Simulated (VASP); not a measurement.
# NbTe7 (P6/mmm) in VASP: single point with PBE

Aim: the single point of NbTe7 with PBE.

Program: VASP 6.6.1. These are calculated values, not measurements. Logs are shortened: lines on timing, memory, paths and dates and some standing lists are left out, and cuts for length are marked.

## 1. The cell of the first run

Symmetry: P6/mmm, No. 191, hexagonal system. The conventional cell has a = 6.468 Å, b = 6.468 Å, c = 6.280 Å, α = 90.00°, β = 90.00°, γ = 120.00°. Nb (site symmetry 6/mmm) has 8 Te at 3.14 to 3.23 Å within 4.1 Å. Within 4.1 Å of Te (site symmetry mmm) lie 8 Te at 3.14 to 3.23 Å. Within 4.1 Å of Te (site symmetry mmm) lie 6 Te at 3.14 to 3.23 Å and 2 Nb at 3.23 Å. Within 4.1 Å of Te (site symmetry 6/mmm) lie 2 Nb at 3.14 Å and 6 Te at 3.23 Å.

The cell was generated, and may not be a known phase.

## 2. Single point, PBE

Contents of INCAR:

```
ALGO = Normal ; EDIFF = 1E-6
ENCUT = 500 ; GGA = PE
GGA_COMPAT = F ; ISIF = 2
ISMEAR = 0 ; LASPH = T
LCHARG = F ; LREAL = F
LWAVE = F ; NBANDS = 38
NELM = 120 ; PREC = Accurate
SIGMA = 0.2
```

Contents of KPOINTS:

```
k-points
0
Gamma
  4 4 2
```

Contents of POSCAR:

```
NbTe7
1.0
    6.4682655628      0.0000000000      0.0000000000
   -3.2341327814      5.6016822958      0.0000000000
    0.0000000000      0.0000000000      6.2796091971
Nb Te
1 7
Direct
    0.0000000000      0.0000000000      0.5000000000
    0.5000000000      0.0000000000      0.0000000000
    0.0000000000      0.5000000000      0.0000000000
    0.5000000000      0.5000000000      0.0000000000
    0.5000000000      0.0000000000      0.5000000000
    0.0000000000      0.5000000000      0.5000000000
    0.5000000000      0.5000000000      0.5000000000
    0.0000000000      0.0000000000      0.0000000000
```

Potentials or basis: VASP PAW PBE potentials, release 64 (Nb_sv, Te).

Command:

```bash
$ cat potpaw_PBE.64/Nb_sv/POTCAR potpaw_PBE.64/Te/POTCAR > POTCAR
$ mpirun -np 1 vasp_std > vasp.out
```

OUTCAR:

```text
EDIFF = 1E-6
   ENCUT = 500
   GGA = PE
   ISIF = 2
   ISMEAR = 0
   LASPH = T
   LREAL = F
   NELM = 120
   PREC = Accurate

 ion  position               nearest neighbor table
   1  0.000  0.000  0.500-   8 3.14   8 3.14   6 3.23   7 3.23   6 3.23   7 3.23   5 3.23   5 3.23

   2  0.500  0.000  0.000-   5 3.14   5 3.14   3 3.23   4 3.23   4 3.23   3 3.23   8 3.23   8 3.23

   3  0.000  0.500  0.000-   6 3.14   6 3.14   8 3.23   2 3.23   8 3.23   2 3.23   4 3.23   4 3.23

   4  0.500  0.500  0.000-   7 3.14   7 3.14   8 3.23   2 3.23   2 3.23   8 3.23   3 3.23   3 3.23

   5  0.500  0.000  0.500-   2 3.14   2 3.14   7 3.23   6 3.23   7 3.23   6 3.23   1 3.23   1 3.23

   6  0.000  0.500  0.500-   3 3.14   3 3.14   5 3.23   1 3.23   1 3.23   5 3.23   7 3.23   7 3.23

   7  0.500  0.500  0.500-   4 3.14   4 3.14   5 3.23   1 3.23   5 3.23   1 3.23   6 3.23   6 3.23

   8  0.000  0.000  0.000-   1 3.14   1 3.14   4 3.23   3 3.23   3 3.23   4 3.23   2 3.23   2 3.23

  LATTYP: Found a hexagonal cell.
 ALAT       =     6.4682655628
 C/A-ratio  =     0.9708335467

  Lattice vectors:

 A1 = (   6.4682655628,   0.0000000000,   0.0000000000)
 A2 = (  -3.2341327814,   5.6016822958,   0.0000000000)
 A3 = (   0.0000000000,   0.0000000000,   6.2796091971)

Analysis of symmetry for initial positions (statically):
=====================================================================
 Subroutine PRICEL returns:
 Original cell was already a primitive cell.

 Routine SETGRP: Setting up the symmetry group for a
 hexagonal supercell.

 Subroutine GETGRP returns: Found 24 space group operations
 (whereof 24 operations were pure point group operations)
 out of a pool of 24 trial point group operations.

The static configuration has the point symmetry D_6h.

Analysis of symmetry for dynamics (positions and initial velocities):
=====================================================================
 Subroutine PRICEL returns:
 Original cell was already a primitive cell.

 Routine SETGRP: Setting up the symmetry group for a
 hexagonal supercell.

 Subroutine GETGRP returns: Found 24 space group operations
 (whereof 24 operations were pure point group operations)
 out of a pool of 24 trial point group operations.

The dynamic configuration has the point symmetry D_6h.

 Subroutine INISYM returns: Found 24 space group operations
 (whereof 24 operations are pure point group operations),
 and found     1 'primitive' translations

----------------------------------------------------------------------------------------

                                     Primitive cell

  volume of cell :     227.5301

  direct lattice vectors                    reciprocal lattice vectors
     6.468265563  0.000000000  0.000000000     0.154600950  0.089258900  0.000000000
    -3.234132781  5.601682296  0.000000000     0.000000000  0.178517800  0.000000000
     0.000000000  0.000000000  6.279609197     0.000000000  0.000000000  0.159245579

  length of vectors
     6.468265563  6.468265563  6.279609197     0.178517800  0.178517800  0.159245579

  position of ions in fractional coordinates (direct lattice)
     0.000000000  0.000000000  0.500000000
     0.500000000  0.000000000  0.000000000
     1.000000000  0.500000000  0.000000000
     0.500000000  0.500000000  0.000000000
     0.500000000  0.000000000  0.500000000
     1.000000000  0.500000000  0.500000000
     0.500000000  0.500000000  0.500000000
     0.000000000  0.000000000  0.000000000

  ion indices of the primitive-cell ions
   primitive index   ion index
                 1           1
                 2           2
                 3           3
                 4           4
                 5           5
                 6           6
                 7           7
                 8           8

----------------------------------------------------------------------------------------

 KPOINTS: k-points

Automatic generation of k-mesh.
 Grid dimensions read from file:
 generate k-points for:    4    4    2

 Generating k-lattice:

  Cartesian coordinates                     Fractional coordinates (reciprocal lattice)
     0.038650237  0.022314725  0.000000000     0.250000000 -0.000000000  0.000000000
     0.000000000  0.044629450  0.000000000     0.000000000  0.250000000  0.000000000
     0.000000000  0.000000000  0.079622789     0.000000000  0.000000000  0.500000000

  Length of vectors
     0.044629450  0.044629450  0.079622789

  Shift w.r.t. Gamma in fractional coordinates (k-lattice)
     0.000000000  0.000000000  0.000000000

 Subroutine IBZKPT returns following result:
 ===========================================

 Found      8 irreducible k-points:

 Following reciprocal coordinates:
            Coordinates               Weight
  0.000000  0.000000  0.000000      1.000000
  0.250000  0.000000  0.000000      6.000000
  0.500000  0.000000  0.000000      3.000000
  0.250000  0.250000  0.000000      6.000000
  0.000000  0.000000  0.500000      1.000000
  0.250000  0.000000  0.500000      6.000000
  0.500000  0.000000  0.500000      3.000000
  0.250000  0.250000  0.500000      6.000000
   k-points           NKPTS =      8   k-points in BZ     NKDIM =      8   number of bands    NBANDS=     38
   number of dos      NEDOS =    301   number of ions     NIONS =      8
   total plane-waves  NPLWV = 110592
   dimension x,y,z NGX =    48 NGY =   48 NGZ =   48
   dimension x,y,z NGXF=    96 NGYF=   96 NGZF=   96
   ions per type =               1   7
   NGX,Y,Z   is equivalent  to a cutoff of  12.34, 12.34, 12.71 a.u.
   NGXF,Y,Z  is equivalent  to a cutoff of  24.67, 24.67, 25.41 a.u.
 SYSTEM =  unknown system
   PREC   = accura    normal or accurate (medium, high low for compatibility)
   ISTART =      0    job   : 0-new  1-cont  2-samecut
   ICHARG =      2    charge: 1-file 2-atom 10-const
   ISPIN  =      1    spin polarized calculation?
   LNONCOLLINEAR =      F non collinear calculations
   LSORBIT =      F    spin-orbit coupling
   LASPH  =      T    aspherical Exc in radial PAW
   ENCUT  =  500.0 eV  36.75 Ry    6.06 a.u.  11.79 11.79 11.45*2*pi/ulx,y,z
   NELM   =    120;   NELMIN=  2; NELMDL= -5     # of ELM steps
   EDIFF  = 0.1E-05   stopping-criterion for ELM
   LREAL  =      F    real-space projection
   EDIFFG = 0.1E-04   stopping-criterion for IOM
   NSW    =      0    number of steps for IOM
   IBRION =     -1    ionic relax: 0-MD 1-quasi-New 2-CG
   NFREE  =      0    steps in history (QN), initial steepest desc. (CG)
   ISIF   =      2    stress and relaxation
   ISYM   =      2    0-nonsym 1-usesym 2-fastsym
   POTIM  = 0.5000    time-step for ionic-motion
   TEBEG  =    0.0;   TEEND  =   0.0 temperature during run
   PSTRESS=    0.0 pullay stress
   NELECT =      55.0000    total number of electrons
   NUPDOWN=      -1.0000    fix difference up-down
   EMIN   =  10.00;   EMAX   =-10.00  energy-range for DOS
   EFERMI =   0.00;   METHOD = LEGACY
   ISMEAR =     0;   SIGMA  =   0.20  broadening in eV -4-tet -1-fermi 0-gaus
   EFERMI_NEDOS =   21; number of points for ismear=-14 and -15
   IALGO  =     38    algorithm
   IMIX   =      4    mixing-type and parameters
     AMIX     =   0.40;   BMIX     =  1.00
     AMIX_MAG =   1.60;   BMIX_MAG =  1.00
  volume/ion in A,a.u.               =      28.44       191.93
  Fermi-wavevector in a.u.,A,eV,Ry     =   1.019803  1.927147 14.150021  1.039997
  Thomas-Fermi vector in A             =   2.153337
   LORBIT       =      0    0 simple, 1 ext, 2 COOP (PROOUT), +10 PAW based schemes
   GGA     = PE    functional components
   LHFCALC =     F    Hartree Fock is set to
   AEXX    =    0.0000 exact exchange contribution
   IVDW    =     0    specifies the selected vdW correction
   LEPSILON=     F    determine dielectric tensor
   LRPA    =     F    only Hartree local field effects (RPA)
 non-spin polarized calculation
 Gauss-broadening in eV      SIGMA  =   0.20
  energy-cutoff  :      500.00
  volume of cell :      227.53
 maximum number of plane-waves:      5849
 NGX is ok and might be reduce to    48

 number of electron      54.9999992 magnetization

 Free energy of the ion-electron system (eV)
  ---------------------------------------------------
  ext. energy  EPLUGINS =         0.00000000
  ---------------------------------------------------
  free energy    TOTEN  =       -29.51920389 eV

  energy without entropy =      -29.31040860  energy(sigma->0) =      -29.41480625

 E-fermi :   7.8107     XC(G=0): -10.0109

 val. band max:        7.7242410656   @ k =   0.2500   0.2500   0.5000
 cond. band min:       7.8211892557   @ k =   0.2500   0.0000   0.0000
 fundamental gap:      0.0969481901
 Fermi energy:         7.8107331636

 k-point     1 :       0.0000    0.0000    0.0000
  band No.  band energies     occupation
      1     -47.9082      2.00000
      2     -23.9891      2.00000
      3     -23.9891      2.00000
      4     -23.8480      2.00000
      5      -6.0857      2.00000
      6      -4.4302      2.00000
[... 30 lines left out ...]
     37      11.3539      0.00000
     38      11.6275      0.00000

 k-point     2 :       0.2500    0.0000    0.0000
  band No.  band energies     occupation
      1     -47.9082      2.00000
      2     -23.9891      2.00000
      3     -23.9891      2.00000
      4     -23.8480      2.00000
      5      -5.8326      2.00000
      6      -4.2616      2.00000
[... 30 lines left out ...]
     37      11.0295      0.00000
     38      11.1013      0.00000

 k-point     3 :       0.5000    0.0000    0.0000
  band No.  band energies     occupation
      1     -47.9082      2.00000
      2     -23.9890      2.00000
      3     -23.9890      2.00000
      4     -23.8480      2.00000
      5      -5.2694      2.00000
      6      -4.8914      2.00000
[... 30 lines left out ...]
     37      11.2594      0.00000
     38      11.3069      0.00000

 k-point     4 :       0.2500    0.2500    0.0000
  band No.  band energies     occupation
      1     -47.9082      2.00000
      2     -23.9890      2.00000
      3     -23.9890      2.00000
      4     -23.8480      2.00000
      5      -5.3625      2.00000
      6      -4.5688      2.00000
[... 30 lines left out ...]
     37      11.2986      0.00000
     38      11.4493      0.00000

 k-point     5 :       0.0000    0.0000    0.5000
  band No.  band energies     occupation
      1     -47.9082      2.00000
      2     -23.9891      2.00000
      3     -23.9891      2.00000
      4     -23.8479      2.00000
      5      -5.4858      2.00000
      6      -5.2801      2.00000
[... 30 lines left out ...]
     37      11.4754      0.00000
     38      12.1473      0.00000

 k-point     6 :       0.2500    0.0000    0.5000
  band No.  band energies     occupation
      1     -47.9082      2.00000
      2     -23.9890      2.00000
      3     -23.9890      2.00000
      4     -23.8479      2.00000
      5      -5.2140      2.00000
      6      -5.0560      2.00000
[... 30 lines left out ...]
     37      10.9147      0.00000
     38      11.8812      0.00000

 k-point     7 :       0.5000    0.0000    0.5000
  band No.  band energies     occupation
      1     -47.9082      2.00000
      2     -23.9890      2.00000
      3     -23.9890      2.00000
      4     -23.8479      2.00000
      5      -4.6325      2.00000
      6      -4.4370      2.00000
[... 30 lines left out ...]
     37      10.7499      0.00000
     38      11.4802      0.00000

 k-point     8 :       0.2500    0.2500    0.5000
  band No.  band energies     occupation
      1     -47.9082      2.00000
      2     -23.9890      2.00000
      3     -23.9890      2.00000
      4     -23.8479      2.00000
      5      -4.6833      2.00000
      6      -4.6599      2.00000
[... 30 lines left out ...]
     37      10.5596      0.00000
     38      11.9601      0.00000

------------------------ aborting loop because EDIFF is reached ----------------------------------------

  FORCE on cell =-STRESS in cart. coord.  units (eV):
  Direction    XX          YY          ZZ          XY          YZ          ZX
  --------------------------------------------------------------------------------------
  -------------------------------------------------------------------------------------
  Total        0.3738722      0.3738722      0.2275405      0.0000000      0.0000000     -0.0000000
  in kB        2.6326605      2.6326605      1.6022501      0.0000000      0.0000000     -0.0000000
  external PRESSURE =       2.2891903 kB  Pullay stress =       0.0000000 kB

 VOLUME and BASIS-vectors are now :
 -----------------------------------------------------------------------------
  energy-cutoff  :      500.00
  volume of cell :      227.53
      direct lattice vectors                 reciprocal lattice vectors
     6.468265563  0.000000000  0.000000000     0.154600950  0.089258900  0.000000000
    -3.234132781  5.601682296  0.000000000     0.000000000  0.178517800  0.000000000
     0.000000000  0.000000000  6.279609197     0.000000000  0.000000000  0.159245579

 POSITION                                       TOTAL-FORCE (eV/Angst)
 -----------------------------------------------------------------------------------
      0.00000      0.00000      3.13980         0.000000      0.000000      0.000000
      3.23413      0.00000      0.00000        -0.000000      0.000000      0.000000
     -1.61707      2.80084      0.00000        -0.000000      0.000000      0.000000
      1.61707      2.80084      0.00000        -0.000000      0.000000      0.000000
      3.23413      0.00000      3.13980        -0.000000      0.000000      0.000000
     -1.61707      2.80084      3.13980        -0.000000      0.000000      0.000000
      1.61707      2.80084      3.13980         0.000000      0.000000      0.000000
      0.00000      0.00000      0.00000         0.000000      0.000000      0.000000
 -----------------------------------------------------------------------------------
    total drift:                               -0.000000      0.000000      0.000000

  FREE ENERGIE OF THE ION-ELECTRON SYSTEM (eV)
  ---------------------------------------------------
  free  energy   TOTEN  =       -29.5192038945 eV

  energy  without entropy=      -29.3104086029  energy(sigma->0) =      -29.41480625
```

Run time: 4.2 min. Hardware: 1 thread of Intel Xeon 8481C, shared host; peak memory 0.34 GiB.

What came out:

```yaml
Free_energy: -29.5192 eV
Pressure: 0.2 GPa
Band_gap_on_the_k_mesh: zero (an odd number of electrons rules out a gap without spin polarisation)
```

Levels at points of the mesh, in eV from the Fermi level:
```csv
k point,band 24,band 25,band 26,band 27,band 28,band 29,band 30,band 31
"(0.00, 0.00, 0.00)",0.01,0.02,0.02,0.18,0.63,0.76,0.76,1.66
"(0.50, 0.00, 0.00)",-1.61,-1.11,-0.91,-0.18,0.06,0.07,0.51,0.85
"(0.00, 0.00, 0.50)",-0.74,-0.10,-0.10,0.07,0.12,0.12,0.67,0.98
"(0.50, 0.00, 0.50)",-1.86,-1.61,-1.45,-1.36,-1.20,-0.74,0.11,0.51
```

Caveat: the k points lie up to 0.50 Å⁻¹ apart, too coarse for converged energies and pressures of a metal; spin-orbit coupling is left out, which moves the levels of the heavy elements; an odd number of electrons without spin polarisation forces a metal; a magnetic or distorted state may lie lower.

The gap in the log of VASP goes by the Fermi energy; the results here count the filled bands.